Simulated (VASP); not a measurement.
# Nb (Im-3m) in VASP: a series of runs

Runs on Nb. Level: PBE. Tasks: single point, relaxation of volume and atoms at fixed shape.

Everything below comes from runs of VASP 6.6.1. Logs are shortened: lines on timing, memory, paths and dates and some standing lists are left out, and cuts for length are marked.

**1. The cell of the first run**

The structure is cubic, space group Im-3m (No. 229). Conventional cell: a = 3.308 Å, b = 3.308 Å, c = 3.308 Å, α = 90.00°, β = 90.00°, γ = 90.00°. Nb (site symmetry m-3m) has 14 Nb at 2.86 to 3.31 Å within 3.8 Å.

**2. Single point, PBE**

INCAR reads:

```
SYSTEM = Nb
PREC = Accurate
ENCUT = 500
EDIFF = 1E-6
ISMEAR = 0
SIGMA = 0.02
LREAL = .False.
LASPH = .True.
NELM = 120
ALGO = Normal
ISIF = 2
LWAVE = .False.
LCHARG = .False.
GGA = PE
NBANDS = 12
GGA_COMPAT = .False.
```

KPOINTS reads:

```
Automatic mesh
0
Gamma
  9 9 9
  0 0 0
```

POSCAR reads:

```
Nb
1.0
   -1.6538475490      1.6538475490      1.6538475490
    1.6538475490     -1.6538475490      1.6538475490
    1.6538475490      1.6538475490     -1.6538475490
Nb
1
Direct
    0.0000000000      0.0000000000      0.0000000000
```

Potentials or basis: VASP PAW PBE potentials, release 64 (Nb_sv).

Started as:

```console
> cat potpaw_PBE.64/Nb_sv/POTCAR > POTCAR
> mpirun -np 1 vasp_std > vasp.out
```

OUTCAR:

```text
SYSTEM = Nb
   PREC = Accurate
   ENCUT = 500
   EDIFF = 1E-6
   ISMEAR = 0
   LREAL = .False.
   LASPH = .True.
   NELM = 120
   ISIF = 2
   GGA = PE

 ion  position               nearest neighbor table
   1  0.000  0.000  0.000-

  LATTYP: Found a body centered cubic cell.
 ALAT       =     3.3076950980

  Lattice vectors:

 A1 = (  -1.6538475490,   1.6538475490,   1.6538475490)
 A2 = (   1.6538475490,  -1.6538475490,   1.6538475490)
 A3 = (   1.6538475490,   1.6538475490,  -1.6538475490)

Analysis of symmetry for initial positions (statically):
=====================================================================
 Subroutine PRICEL returns:
 Original cell was already a primitive cell.

 Routine SETGRP: Setting up the symmetry group for a
 body centered cubic supercell.

 Subroutine GETGRP returns: Found 48 space group operations
 (whereof 48 operations were pure point group operations)
 out of a pool of 48 trial point group operations.

The static configuration has the point symmetry O_h .

Analysis of symmetry for dynamics (positions and initial velocities):
=====================================================================
 Subroutine PRICEL returns:
 Original cell was already a primitive cell.

 Routine SETGRP: Setting up the symmetry group for a
 body centered cubic supercell.

 Subroutine GETGRP returns: Found 48 space group operations
 (whereof 48 operations were pure point group operations)
 out of a pool of 48 trial point group operations.

The dynamic configuration has the point symmetry O_h .

 Subroutine INISYM returns: Found 48 space group operations
 (whereof 48 operations are pure point group operations),
 and found     1 'primitive' translations

----------------------------------------------------------------------------------------

                                     Primitive cell

  volume of cell :      18.0945

  direct lattice vectors                    reciprocal lattice vectors
    -1.653847549  1.653847549  1.653847549     0.000000000  0.302325326  0.302325326
     1.653847549 -1.653847549  1.653847549     0.302325326  0.000000000  0.302325326
     1.653847549  1.653847549 -1.653847549     0.302325326  0.302325326  0.000000000

  length of vectors
     2.864547983  2.864547983  2.864547983     0.427552577  0.427552577  0.427552577

  position of ions in fractional coordinates (direct lattice)
     0.000000000  0.000000000  0.000000000

[... 82 lines left out ...]
   ISYM   =      2    0-nonsym 1-usesym 2-fastsym
   POTIM  = 0.5000    time-step for ionic-motion
   TEBEG  =    0.0;   TEEND  =   0.0 temperature during run
   PSTRESS=    0.0 pullay stress
   NELECT =      13.0000    total number of electrons
   NUPDOWN=      -1.0000    fix difference up-down
   EMIN   =  10.00;   EMAX   =-10.00  energy-range for DOS
   EFERMI =   0.00;   METHOD = LEGACY
   ISMEAR =     0;   SIGMA  =   0.02  broadening in eV -4-tet -1-fermi 0-gaus
   EFERMI_NEDOS =   21; number of points for ismear=-14 and -15
   IALGO  =     38    algorithm
   IMIX   =      4    mixing-type and parameters
     AMIX     =   0.40;   BMIX     =  1.00
     AMIX_MAG =   1.60;   BMIX_MAG =  1.00
  volume/ion in A,a.u.               =      18.09       122.11
  Fermi-wavevector in a.u.,A,eV,Ry     =   1.466247  2.770805 29.250898  2.149880
  Thomas-Fermi vector in A             =   2.582007
   LORBIT       =      0    0 simple, 1 ext, 2 COOP (PROOUT), +10 PAW based schemes
   GGA     = PE    functional components
   LHFCALC =     F    Hartree Fock is set to
   AEXX    =    0.0000 exact exchange contribution
   IVDW    =     0    specifies the selected vdW correction
   LEPSILON=     F    determine dielectric tensor
   LRPA    =     F    only Hartree local field effects (RPA)
 non-spin polarized calculation
 Gauss-broadening in eV      SIGMA  =   0.02
  energy-cutoff  :      500.00
  volume of cell :       18.09
 maximum number of plane-waves:       470
 NGX is ok and might be reduce to    24
   NGX = 11   NGY = 11   NGZ = 11

 number of electron      13.0000000 magnetization

 Free energy of the ion-electron system (eV)
  ---------------------------------------------------
  ext. energy  EPLUGINS =         0.00000000
  ---------------------------------------------------
  free energy    TOTEN  =       -10.22372231 eV

  energy without entropy =      -10.22271480  energy(sigma->0) =      -10.22321855

 E-fermi :  11.0996     XC(G=0): -12.4761

 val. band max:       11.0954919038   @ k =   0.3333   0.2222   0.0000
 cond. band min:      11.1092364251   @ k =  -0.2222   0.3333   0.1111
 fundamental gap:      0.0137445213
 Fermi energy:        11.0996393488

 k-point     1 :       0.0000    0.0000    0.0000
  band No.  band energies     occupation
      1     -43.2547      2.00000
      2     -18.5623      2.00000
      3     -18.5623      2.00000
      4     -18.5623      2.00000
      5       5.1802      2.00000
      6      11.4851      0.00000
      7      11.4851      0.00000
      8      11.4851      0.00000
      9      14.3796      0.00000
     10      14.3796      0.00000
     11      25.3236      0.00000
     12      25.3236      0.00000
[... 331 lines left out ...]
 k-point    24 :      -0.4444   -0.4444    0.1111
  band No.  band energies     occupation
      1     -42.9728      2.00000
      2     -19.7603      2.00000
      3     -19.1913      2.00000
      4     -18.7740      2.00000
      5       8.3814      2.00000
      6      10.2747      2.00000
      7      10.6574      2.00000
      8      13.4029      0.00000
      9      16.2340      0.00000
     10      19.0811      0.00000
     11      22.2838      0.00000
     12      24.9177      0.00000

 [... further k-points ...]

------------------------ aborting loop because EDIFF is reached ----------------------------------------

  FORCE on cell =-STRESS in cart. coord.  units (eV):
  Direction    XX          YY          ZZ          XY          YZ          ZX
  --------------------------------------------------------------------------------------
  -------------------------------------------------------------------------------------
  Total       -0.0386119     -0.0386119     -0.0386119      0.0000000      0.0000000     -0.0000000
  in kB       -3.4188906     -3.4188906     -3.4188906      0.0000000      0.0000000     -0.0000000
  external PRESSURE =      -3.4188906 kB  Pullay stress =       0.0000000 kB

 VOLUME and BASIS-vectors are now :
 -----------------------------------------------------------------------------
  energy-cutoff  :      500.00
  volume of cell :       18.09
      direct lattice vectors                 reciprocal lattice vectors
    -1.653847549  1.653847549  1.653847549     0.000000000  0.302325326  0.302325326
     1.653847549 -1.653847549  1.653847549     0.302325326  0.000000000  0.302325326
     1.653847549  1.653847549 -1.653847549     0.302325326  0.302325326  0.000000000

 POSITION                                       TOTAL-FORCE (eV/Angst)
 -----------------------------------------------------------------------------------
      0.00000      0.00000      0.00000        -0.000000      0.000000      0.000000
 -----------------------------------------------------------------------------------
    total drift:                               -0.000000     -0.000000      0.000000

  FREE ENERGIE OF THE ION-ELECTRON SYSTEM (eV)
  ---------------------------------------------------
  free  energy   TOTEN  =       -10.2237223101 eV

  energy  without entropy=      -10.2227147992  energy(sigma->0) =      -10.22321855
```

stdout:

```text
POSCAR found type information on POSCAR Nb
 POSCAR found :  1 types and       1 ions
 scaLAPACK will be used
 LDA part: xc-table for (Slater+PW92), standard interpolation
 POSCAR, INCAR and KPOINTS ok, starting setup
 FFT: planning ... GRIDC
 FFT: planning ... GRID_SOFT
 FFT: planning ... GRID
 WAVECAR not read
 entering main loop
```

Run time: 7.1 s. Hardware: 1 thread of AMD EPYC 7R13 (Zen 3), shared host; peak memory 0.11 GiB.

Results:

| Item | Value |
| --- | --- |
| Free energy | -10.2237 eV |
| Pressure | -0.3 GPa |
| Band gap on the k mesh | zero (an odd number of electrons rules out a gap without spin polarisation) |

**3. Relaxation of volume and atoms at fixed shape, PBE**

This run uses another cell than the first one, of 18.43 Å³/atom.

INCAR reads:

```
  PREC = Accurate
  ENCUT = 500
  EDIFF = 1E-7
  ISMEAR = 0
  SIGMA = 0.02
  LREAL = F
  LASPH = T
  NELM = 120
  ALGO = Normal
  ISIF = 8
  LWAVE = F
  LCHARG = F
  GGA = PE
  IBRION = 2
  NSW = 80
  EDIFFG = -0.02
  GGA_COMPAT = F
  NELMIN = 4
```

KPOINTS reads:

```
regular mesh
0
Gamma
  9 9 9
```

POSCAR reads:

```
Nb
1.0
   -1.6639500000      1.6639500000      1.6639500000
    1.6639500000     -1.6639500000      1.6639500000
    1.6639500000      1.6639500000     -1.6639500000
Nb
1
Direct
    0.0000000000      0.0000000000      0.0000000000
```

Potentials or basis: VASP PAW PBE potentials, release 64 (Nb_sv).

Started as:

```console
> cat potpaw_PBE.64/Nb_sv/POTCAR > POTCAR
> mpirun -np 1 vasp_std > vasp.out
```

It took 16 s on 1 thread of AMD EPYC 7R13 (Zen 3), shared host; peak memory 0.11 GiB.

The run converged. Its results:

- Free energy: -10.2242 eV
- Relaxed volume: 18.06 Å³/atom
- Relaxed cell: a = 2.863 Å, b = 2.863 Å, c = 2.863 Å, α = 109.47°, β = 109.47°, γ = 109.47°
- Space group after relaxing (to 0.1 Å): Im-3m (No. 229)
- Energy gained by relaxing: 3.8 meV/atom
- Ionic steps: 3
- Pressure after relaxing: 0.0 GPa
- Band gap on the k mesh: zero (an odd number of electrons rules out a gap without spin polarisation)

Step by step:
| step | energy change (eV) | largest force (eV/Å) | pressure (GPa) | volume (Å³) |
| --- | --- | --- | --- | --- |
| 1 | 0.0000 | 0.0000 | -3.25 | 18.43 |
| 2 | 0.0071 | 0.0000 | 6.02 | 17.45 |
| 3 | -0.0038 | 0.0000 | 0.02 | 18.06 |

Final structure:
```
Nb
1.0
    -1.65269    1.65269    1.65269
     1.65269   -1.65269    1.65269
     1.65269    1.65269   -1.65269
Nb
1
Direct
  0.00000 0.00000 0.00000
```

Levels at points of the mesh, in eV from the Fermi level:
```tsv
k point	band 4	band 5	band 6	band 7	band 8	band 9
(0.00, 0.00, 0.00)	-29.66	-5.93	0.38	0.38	0.38	3.29
```
